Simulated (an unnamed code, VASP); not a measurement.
**GePt in VASP and in the unnamed code**

INCAR

```
SYSTEM = GePt
ALGO = Normal
EDIFF = 1E-7
ENCUT = 520
ISIF = 2
ISMEAR = 0
LASPH = .True.
LCHARG = .True.
LELF = .True.
LREAL = .False.
LVHAR = .True.
LWAVE = .False.
NBANDS = 58
NELM = 100
PREC = Accurate
SIGMA = 0.1
```

KPOINTS

```
k-points
0
Gamma
  4 6 4
  0 0 0
```

POSCAR

```
GePt
1.0
    5.7560126200      0.0000000000      0.0000000000
    0.0000000000      3.7300318100      0.0000000000
    0.0000000000      0.0000000000      6.1115638700
Ge Pt
4 4
Direct
    0.8139321600      0.7500000000      0.5880128600
    0.1860678400      0.2500000000      0.4119871400
    0.3139321600      0.7500000000      0.9119871400
    0.6860678400      0.2500000000      0.0880128600
    0.0018518400      0.7500000000      0.1927088600
    0.9981481600      0.2500000000      0.8072911400
    0.5018518400      0.7500000000      0.3072911400
    0.4981481600      0.2500000000      0.6927088600
```

Input for the unnamed code:

```yaml
crystal:
  lattice:
    - [5.75601262, 0.0, 0.0]
    - [0.0, 3.73003181, 0.0]
    - [0.0, 0.0, 6.11156387]
  atoms:
    - { symbol: Ge, position: [0.81393216, 0.75, 0.58801286] }
    - { symbol: Ge, position: [0.18606784, 0.25, 0.41198714] }
    - { symbol: Ge, position: [0.31393216, 0.75, 0.91198714] }
    - { symbol: Ge, position: [0.68606784, 0.25, 0.08801286] }
    - { symbol: Pt, position: [0.00185184, 0.75, 0.19270886] }
    - { symbol: Pt, position: [0.99814816, 0.25, 0.80729114] }
    - { symbol: Pt, position: [0.50185184, 0.75, 0.30729114] }
    - { symbol: Pt, position: [0.49814816, 0.25, 0.69270886] }
basis:
  ecutwfc: 420
kpoints:
  mp_grid: { grid: [4, 6, 4] }
hamiltonian:
  xc: lda
  pseudopotentials: { kind: paw, paw: { folder: soft_1 } }
scf:
  occupations: { method: gaussian, width: 0.1 }
output:
  forces: true
  stress: true
  eigenvalues: true
```

Alike in both runs: task single point; functional LDA; k mesh 4 × 6 × 4; occupations gaussian, width 0.1 eV; no spin polarisation.

|  | VASP | unnamed code |
| --- | --- | --- |
| version | VASP 6.6.1 | unnamed code |
| potentials or method | VASP PAW LDA potentials, release 64 (Ge_d, Pt), cutoff 520 eV | scalar-relativistic, plane waves, PAW |
| valence electrons in the cell | 96 | 128 |

|  | VASP | unnamed code | unnamed code less VASP |
| --- | --- | --- | --- |
| gap on the k mesh at the Fermi level (eV) | none | none | - |
| pressure (GPa) | -5.2 | -5.7 | -0.59 |
| traceless stress, the component that is largest in VASP (GPa) | -0.34 | -0.25 | +0.090 |
| rms of the force components (eV/Å) | 0.020 | 0.021 | +0.0006 |

LDA's correlation is that of Perdew and Zunger in VASP and of Perdew and Wang (1992) in the unnamed code. Atom by atom the forces differ by 0.011 eV/Å (rms over components). A gap of «none» marks a metal or a gap that the smearing closes. VASP's potentials hold 96 valence electrons a cell and the unnamed code's 128, so a difference there can come from the potentials and not from the codes.

Spin-orbit coupling is off throughout.

How long it took:

|  | VASP | unnamed code |
| --- | --- | --- |
| wall time | not given | 1.1 s |
| run on | 1 core | 8 threads |
| processor | AMD EPYC 7R13 | AMD EPYC 9R45 (Zen 5) |
| launch command | `mpirun -np 1 vasp_std > vasp.out` | `dft run input.yaml --threads 8 --pin off --max-ram 24576MiB --backend cpu --events-out ev --progress --plain --runs-dir out` |

Each run was timed once on a shared host, so it is rough. A time includes anything else that the run computed. The unnamed code was a development build. These times show the scale of the cost.
